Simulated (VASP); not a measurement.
# Al2O3 (P1) in VASP: a series of runs

The runs below take Al2O3 through single point, with PBE.

Program: VASP 6.6.1. These are calculated values, not measurements. Logs are shortened: lines on timing, memory, paths and dates and some standing lists are left out, and cuts for length are marked.

### Step 1. The cell of the first run

The typed cell holds 40 atoms: a = 10.260 Å, b = 10.260 Å, c = 5.130 Å, α = 55.29°, β = 55.29°, γ = 55.29°.

### Step 2. Single point, PBE (atoms moved at random)

The input, INCAR:

```
GGA      = PE             # functional
ISMEAR   = 0              # smearing method
SIGMA    = 0.03           # smearing width, eV
LWAVE    = False          # write WAVECAR
LCHARG   = False          # write CHGCAR
ISIF     = 2              # what is computed and relaxed
ISYM     = 0            
PREC     = Normal         # precision mode
LASPH    = True           # aspherical terms in the spheres
LREAL    = Auto         
ALGO     = Normal         # electronic algorithm
EDIFF    = 1E-5           # SCF threshold, eV
NELM     = 120            # most SCF steps
GGA_COMPAT= False        
ENCUT    = 460            # plane-wave cutoff, eV
EFERMI   = MIDGAP       
ROPT     = -0.00025 -0.00025
```

The input, KPOINTS:

```
k-points
0
Gamma
  2 2 3
```

The input, POSCAR:

```
Al2O3
1.0
    4.7605000000      2.7484759564      8.6637333334
   -4.7605000000      2.7484759564      8.6637333334
    0.0000000000     -2.7484759565      4.3318666667
Al O
16 24
Direct
    0.4233300000      0.4267760000      0.8638830000
    0.4256760000      0.9282170000      0.8518830000
    0.9241920000      0.4279970000      0.8387520000
    0.9183110000      0.9328400000      0.8465470000
    0.3266150000      0.3190460000      0.6446590000
    0.3319660000      0.8199170000      0.6427620000
    0.8234950000      0.3207240000      0.6508060000
    0.8224410000      0.8258010000      0.6449040000
    0.0676400000      0.0705430000      0.1629510000
    0.0762400000      0.5744850000      0.1378150000
    0.5723760000      0.0752470000      0.1496620000
    0.5740620000      0.5773670000      0.1433520000
    0.1761260000      0.1769870000      0.3667040000
    0.1846920000      0.6749660000      0.3373440000
    0.6722830000      0.1805990000      0.3596260000
    0.6743390000      0.6813130000      0.3512610000
    0.0333920000      0.3713430000      0.4395390000
    0.0318980000      0.8707010000      0.4501940000
    0.5304270000      0.3719270000      0.4479560000
    0.5268620000      0.8812980000      0.4451680000
    0.3734860000      0.2216530000      0.0589670000
    0.3766290000      0.7194280000      0.0492550000
    0.8787270000      0.2157550000      0.0611590000
    0.8729870000      0.7202140000      0.0639640000
    0.2189610000      0.0296310000      0.7514250000
    0.2173810000      0.5304650000      0.7613840000
    0.7227210000      0.0269250000      0.7538400000
    0.7188790000      0.5239070000      0.7632790000
    0.4721180000      0.1303050000      0.5467430000
    0.4716790000      0.6234610000      0.5488120000
    0.9727230000      0.1260920000      0.5486260000
    0.9738430000      0.6274210000      0.5535410000
    0.1235960000      0.2818650000      0.9392500000
    0.1227240000      0.7839290000      0.9331550000
    0.6198170000      0.2803080000      0.9434370000
    0.6264460000      0.7790390000      0.9388300000
    0.2721830000      0.4714440000      0.2556860000
    0.2770290000      0.9704230000      0.2519840000
    0.7699360000      0.4722020000      0.2474830000
    0.7757020000      0.9711920000      0.2497280000
```

Potentials or basis: VASP PAW PBE potentials, release 64 (Al, O).

Started as:

```
$ cat potpaw_PBE.64/Al/POTCAR potpaw_PBE.64/O/POTCAR > POTCAR
$ mpirun -np 8 vasp_std > vasp.out
```

OUTCAR:

```text
GGA = PE
   ISMEAR = 0
   ISIF = 2
   ISYM = 0
   PREC = Normal
   LASPH = True
   LREAL = Auto
   EDIFF = 1E-5
   NELM = 120
   ENCUT = 460
   EFERMI = MIDGAP

 Found      8 irreducible k-points:

 Following reciprocal coordinates:
            Coordinates               Weight
  0.000000  0.000000  0.000000      1.000000
  0.500000 -0.000000 -0.000000      1.000000
 -0.000000  0.500000 -0.000000      1.000000
  0.500000  0.500000  0.000000      1.000000
  0.000000  0.000000  0.333333      2.000000
  0.500000  0.000000  0.333333      2.000000
   k-points           NKPTS =      8   k-points in BZ     NKDIM =      8   number of bands    NBANDS=    120
   number of dos      NEDOS =    301   number of ions     NIONS =     40
   total plane-waves  NPLWV =  81648
   dimension x,y,z NGX =    54 NGY =   54 NGZ =   28
   dimension x,y,z NGXF=   108 NGYF=  108 NGZF=   56
   ions per type =              16  24
   NGX,Y,Z   is equivalent  to a cutoff of   8.75,  8.75,  9.07 a.u.
   NGXF,Y,Z  is equivalent  to a cutoff of  17.50, 17.50, 18.15 a.u.
 SYSTEM =  unknown system
   PREC   = normal    normal or accurate (medium, high low for compatibility)
   ISTART =      0    job   : 0-new  1-cont  2-samecut
   ICHARG =      2    charge: 1-file 2-atom 10-const
   ISPIN  =      1    spin polarized calculation?
   LNONCOLLINEAR =      F non collinear calculations
   LSORBIT =      F    spin-orbit coupling
   LASPH  =      T    aspherical Exc in radial PAW
   ENCUT  =  460.0 eV  33.81 Ry    5.81 a.u.  17.94 17.94  8.97*2*pi/ulx,y,z
   NELM   =    120;   NELMIN=  2; NELMDL= -5     # of ELM steps
   EDIFF  = 0.1E-04   stopping-criterion for ELM
   LREAL  =      T    real-space projection
   EDIFFG = 0.1E-03   stopping-criterion for IOM
   NSW    =      0    number of steps for IOM
   IBRION =     -1    ionic relax: 0-MD 1-quasi-New 2-CG
   NFREE  =      0    steps in history (QN), initial steepest desc. (CG)
   ISIF   =      2    stress and relaxation
   ISYM   =      0    0-nonsym 1-usesym 2-fastsym
   POTIM  = 0.5000    time-step for ionic-motion
   TEBEG  =    0.0;   TEEND  =   0.0 temperature during run

   SCALEE = 1.0000    scale energy and forces
   PSTRESS=    0.0 pullay stress
   NELECT =     192.0000    total number of electrons
   NUPDOWN=      -1.0000    fix difference up-down
   EMIN   =  10.00;   EMAX   =-10.00  energy-range for DOS
   EFERMI =   0.00;   METHOD = MIDGAP
   ISMEAR =     0;   SIGMA  =   0.03  broadening in eV -4-tet -1-fermi 0-gaus
   EFERMI_NEDOS =   21; number of points for ismear=-14 and -15
   IALGO  =     38    algorithm
   IMIX   =      4    mixing-type and parameters
     AMIX     =   0.40;   BMIX     =  1.00
     AMIX_MAG =   1.60;   BMIX_MAG =  1.00
  volume/ion in A,a.u.               =       8.50        57.37
  Fermi-wavevector in a.u.,A,eV,Ry     =   1.353064  2.556920 24.909299  1.830782
  Thomas-Fermi vector in A             =   2.480350
   LORBIT       =      0    0 simple, 1 ext, 2 COOP (PROOUT), +10 PAW based schemes
   GGA     = PE    functional components
   LHFCALC =     F    Hartree Fock is set to
   AEXX    =    0.0000 exact exchange contribution
   IVDW    =     0    specifies the selected vdW correction
   LEPSILON=     F    determine dielectric tensor
   LRPA    =     F    only Hartree local field effects (RPA)

   CSHIFT  =0.1000    complex shift for real part using Kramers Kronig

   OMEGAMAX=  -1.0    maximum frequency
 non-spin polarized calculation
 Gauss-broadening in eV      SIGMA  =   0.03
  energy-cutoff  :      460.00
  volume of cell :      340.07
 maximum number of plane-waves:      7622
   NGX = 35   NGY = 35   NGZ = 17

 number of electron     191.9999993 magnetization

 Free energy of the ion-electron system (eV)
  ---------------------------------------------------
  ext. energy  EPLUGINS =         0.00000000
  ---------------------------------------------------
  free energy    TOTEN  =      -298.14340248 eV

  energy without entropy =     -298.14340248  energy(sigma->0) =     -298.14340248

 E-fermi :   9.3533     XC(G=0): -11.6866

 val. band max:        6.4109382980   @ k =   0.0000   0.0000   0.0000
 cond. band min:      12.2957453001   @ k =   0.0000   0.0000   0.0000
 fundamental gap:      5.8848070021
 Fermi energy:         9.3533417990

 k-point     1 :       0.0000    0.0000    0.0000
  band No.  band energies     occupation
      1     -13.1624      2.00000
      2     -12.1861      2.00000
      3     -12.0759      2.00000
      4     -11.9888      2.00000
      5     -11.8990      2.00000
      6     -11.8019      2.00000
[... 100 lines left out ...]
    107      15.8550      0.00000
    108      15.8828      0.00000

 k-point     2 :       0.5000   -0.0000   -0.0000
  band No.  band energies     occupation
      1     -12.9713      2.00000
      2     -12.6822      2.00000
      3     -12.2211      2.00000
      4     -12.0697      2.00000
      5     -11.5722      2.00000
      6     -11.4675      2.00000
[... 100 lines left out ...]
    107      16.1975      0.00000
    108      16.3539      0.00000

 k-point     3 :      -0.0000    0.5000   -0.0000
  band No.  band energies     occupation
      1     -12.9040      2.00000
      2     -12.8017      2.00000
      3     -12.1154      2.00000
      4     -12.0988      2.00000
      5     -11.6052      2.00000
      6     -11.4040      2.00000
[... 100 lines left out ...]
    107      16.1951      0.00000
    108      16.2884      0.00000

 k-point     4 :       0.5000    0.5000    0.0000
  band No.  band energies     occupation
      1     -12.8152      2.00000
      2     -12.7667      2.00000
      3     -12.3428      2.00000
      4     -12.2207      2.00000
      5     -11.4719      2.00000
      6     -11.3344      2.00000
[... 100 lines left out ...]
    107      16.1992      0.00000
    108      16.2458      0.00000

 k-point     5 :       0.0000    0.0000    0.3333
  band No.  band energies     occupation
      1     -12.6418      2.00000
      2     -12.3357      2.00000
      3     -12.0814      2.00000
      4     -12.0264      2.00000
      5     -11.8372      2.00000
      6     -11.4607      2.00000
[... 100 lines left out ...]
    107      16.2555      0.00000
    108      16.3526      0.00000

 k-point     6 :       0.5000    0.0000    0.3333
  band No.  band energies     occupation
      1     -12.6488      2.00000
      2     -12.4178      2.00000
      3     -12.0825      2.00000
      4     -11.8699      2.00000
      5     -11.6896      2.00000
      6     -11.6032      2.00000
[... 100 lines left out ...]
    107      16.3176      0.00000
    108      16.3972      0.00000

 [... further k-points ...]

 [bands above 108 left out]

------------------------ aborting loop because EDIFF is reached ----------------------------------------

  FORCE on cell =-STRESS in cart. coord.  units (eV):
  Direction    XX          YY          ZZ          XY          YZ          ZX
  --------------------------------------------------------------------------------------
  -------------------------------------------------------------------------------------
  Total       16.5430841     16.1320154     13.5779355      2.0462674     -0.3438424     -1.5819178
  in kB       77.9392489     76.0025855     63.9695774      9.6405569     -1.6199409     -7.4528721
  external PRESSURE =      72.6371372 kB  Pullay stress =       0.0000000 kB

 VOLUME and BASIS-vectors are now :
 -----------------------------------------------------------------------------
  energy-cutoff  :      460.00
  volume of cell :      340.07
      direct lattice vectors                 reciprocal lattice vectors
     4.760500000  2.748475956  8.663733333     0.105030984  0.060639667  0.038474561
    -4.760500000  2.748475956  8.663733333    -0.105030984  0.060639667  0.038474561
     0.000000000 -2.748475957  4.331866667     0.000000000 -0.242558668  0.076949121

 POSITION                                       TOTAL-FORCE (eV/Angst)
 -----------------------------------------------------------------------------------
     -0.01640     -0.03787     11.10732        -0.155707      0.514717     -1.090110
     -2.39235      1.37976     15.42001        -0.646789     -0.142830      0.095881
      2.36214      1.41117     15.34837         0.524575     -0.320193      1.344502
     -0.06917      2.76113     19.70501         1.598351     -0.327593      0.726762
      0.03603      0.00275      8.38641        -1.396102     -0.777633      0.745062
     -2.32289      1.39931     12.76397        -1.621752     -0.348430     -0.792802
[... 32 lines left out ...]
      1.41736      2.73379     11.83362         0.810840     -0.082585      1.211755
     -0.93063      4.11492     16.21641        -0.343475      0.007389      0.487287
 -----------------------------------------------------------------------------------
    total drift:                               -0.008643      0.002831      0.001222

  FREE ENERGIE OF THE ION-ELECTRON SYSTEM (eV)
  ---------------------------------------------------
  free  energy   TOTEN  =      -298.1434024773 eV

  energy  without entropy=     -298.1434024773  energy(sigma->0) =     -298.14340248
```

stdout:

```text
POSCAR found type information on POSCAR AlO
 POSCAR found :  2 types and      40 ions
 scaLAPACK will be used
 -----------------------------------------------------------------------------
|                                                                             |
|           W    W    AA    RRRRR   N    N  II  N    N   GGGG   !!!           |
|           W    W   A  A   R    R  NN   N  II  NN   N  G    G  !!!           |
|           W    W  A    A  R    R  N N  N  II  N N  N  G       !!!           |
|           W WW W  AAAAAA  RRRRR   N  N N  II  N  N N  G  GGG   !            |
|           WW  WW  A    A  R   R   N   NN  II  N   NN  G    G                |
|           W    W  A    A  R    R  N    N  II  N    N   GGGG   !!!           |
|                                                                             |
|     For optimal performance we recommend to set                             |
|     This setting can greatly improve the performance of VASP for DFT.       |
|     The default, NCORE=1 might be grossly inefficient on modern             |
|     multi-core architectures or massively parallel machines. Do your        |
|     Unfortunately you need to use the default for GW and RPA                |
|     calculations (for HF NCORE is supported but not extensively tested      |
|     yet).                                                                   |
|                                                                             |
 -----------------------------------------------------------------------------

 LDA part: xc-table for (Slater+PW92), standard interpolation
 POSCAR, INCAR and KPOINTS ok, starting setup
 FFT: planning ... GRIDC
 FFT: planning ... GRID_SOFT
 FFT: planning ... GRID
 WAVECAR not read
 entering main loop
```

It took 37 s on 8 MPI ranks of AMD EPYC 9R45 (Zen 5), shared host; peak memory 0.13 GiB.

What came out:

```
Free energy            : -298.1434 eV
Pressure               : 7.3 GPa
Largest force          : 2.086 eV/Å
Band gap on the k mesh : 5.88 eV
```

Forces on the atoms (eV/Å):
```
Al  -0.156  0.515 -1.090
Al  -0.647 -0.143  0.096
Al   0.525 -0.320  1.345
Al   1.598 -0.328  0.727
Al  -1.396 -0.778  0.745
Al  -1.622 -0.348 -0.793
Al  -0.429  0.519 -0.447
Al   1.007  0.312  0.024
Al   0.679  1.261  0.820
Al  -1.052 -0.652  0.567
Al  -0.334  0.395  0.349
Al   0.544 -0.873  0.074
Al   0.376  0.827 -1.569
Al  -1.147 -1.605 -0.434
Al   0.823  0.474 -0.491
Al   0.950 -0.178 -0.403
O   -1.514 -0.463  0.196
O   -0.444 -0.001 -0.538
O   -1.057  0.011 -0.093
O    0.747 -0.465 -0.922
O    0.286  0.085  0.084
O    0.315  0.496  0.452
O   -1.102  0.070 -0.891
O   -0.274  0.112 -0.165
O    0.665 -0.490  0.557
O    1.054  1.600 -0.825
O   -0.447  0.212 -0.487
O   -0.083  1.294 -0.816
O    0.751 -0.734 -0.304
O   -0.440 -0.008  0.888
O   -0.429 -0.612  0.201
O   -0.073 -0.270 -0.629
O    0.238 -0.193 -0.129
O    0.575 -0.237  0.492
O    0.753  0.157  0.725
O   -0.615 -0.244 -0.015
O    0.496  0.363  0.750
O    0.413  0.313  0.252
O    0.811 -0.083  1.212
O   -0.343  0.007  0.487
```

Caveat: the k points lie up to 0.53 Å⁻¹ apart; the cell differs from its parent crystal (atoms moved at random); the cutoff is under 1.25 times the usual one of these potentials, so pressure, stress and relaxed cells hold a basis-set (Pulay) error; forces of over 1 eV/Å act on the atoms, so gaps and moduli don't describe the material at rest.

[end of part 1 of 2]
